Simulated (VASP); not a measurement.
Set up this calculation in VASP 6.6.1, as the native input.

```
Task                   : single point
Functional             : r2SCAN
Potentials or basis    : VASP PAW PBE potentials, release 64 (Ru_pv, Hf_pv)
Cutoff                 : 550 eV
k mesh                 : 9 × 9 × 9
Occupations            : fermi-dirac, width 0.1 eV
Spin                   : no spin polarisation
Dipole correction      : no
Further INCAR settings : ALGO = Normal; EDIFF = 1e-06; NBANDS = 34
```

HfRu3:

```
Ru Hf
1.0
     3.92440    0.00000    0.00000
     0.00000    3.92440    0.00000
     0.00000    0.00000    3.92440
Ru Hf
3 1
Cartesian
  0.0000 1.9622 1.9622
  1.9622 0.0000 1.9622
  1.9622 1.9622 0.0000
  0.0000 0.0000 0.0000
```

One way to write it, as run:

POSCAR

```
HfRu3
1.0
    3.9244041093      0.0000000000      0.0000000000
    0.0000000000      3.9244041093      0.0000000000
    0.0000000000      0.0000000000      3.9244041093
Ru Hf
3 1
Direct
    0.0000000000      0.5000000000      0.5000000000
    0.5000000000      0.0000000000      0.5000000000
    0.5000000000      0.5000000000      0.0000000000
    0.0000000000      0.0000000000      0.0000000000
```

INCAR.step1

```
SYSTEM = HfRu3
  ALGO = Normal
  EDIFF = 1E-5
  ENCUT = 550
  GGA = PE
  GGA_COMPAT = .False.
  ISMEAR = -1
  LASPH = .True.
  LCHARG = .False.
  LREAL = .False.
  LWAVE = .True.
  NBANDS = 34
  NELM = 120
  PREC = Accurate
  SIGMA = 0.1
```

INCAR.step2

```
SYSTEM = HfRu3
  ALGO = Normal
  EDIFF = 1E-6
  ENCUT = 550
  GGA_COMPAT = .False.
  ISIF = 2
  ISMEAR = -1
  ISTART = 1
  LASPH = .True.
  LCHARG = .False.
  LMIXTAU = .True.
  LREAL = .False.
  LWAVE = .False.
  METAGGA = R2SCAN
  NBANDS = 34
  NELM = 120
  PREC = Accurate
  SIGMA = 0.1
```

KPOINTS

```
k-points
0
Gamma
  9 9 9
  0 0 0
```

Potentials or basis: VASP PAW PBE potentials, release 64 (Ru_pv, Hf_pv).

Command:

```bash
$ cat potpaw_PBE.64/Ru_pv/POTCAR potpaw_PBE.64/Hf_pv/POTCAR > POTCAR
$ cp INCAR.step1 INCAR
$ mpirun -np 1 vasp_std > vasp.out
$ cp INCAR.step2 INCAR
$ mpirun -np 1 vasp_std > vasp.out
```

Results of the run:

| Quantity | Value |
| --- | --- |
| Pressure | -0.2 GPa |
| Band gap on the k mesh | zero (bands 26 and 27 overlap by 2.87 eV) |

Caveat: the PAW data sets were made with another functional, which shifts forces and pressure a little; spin-orbit coupling is left out, which moves the levels of the heavy elements.

It took 7 min on 1 thread of Intel Xeon 8481C, with other jobs on the host, peak memory 0.21 GiB.
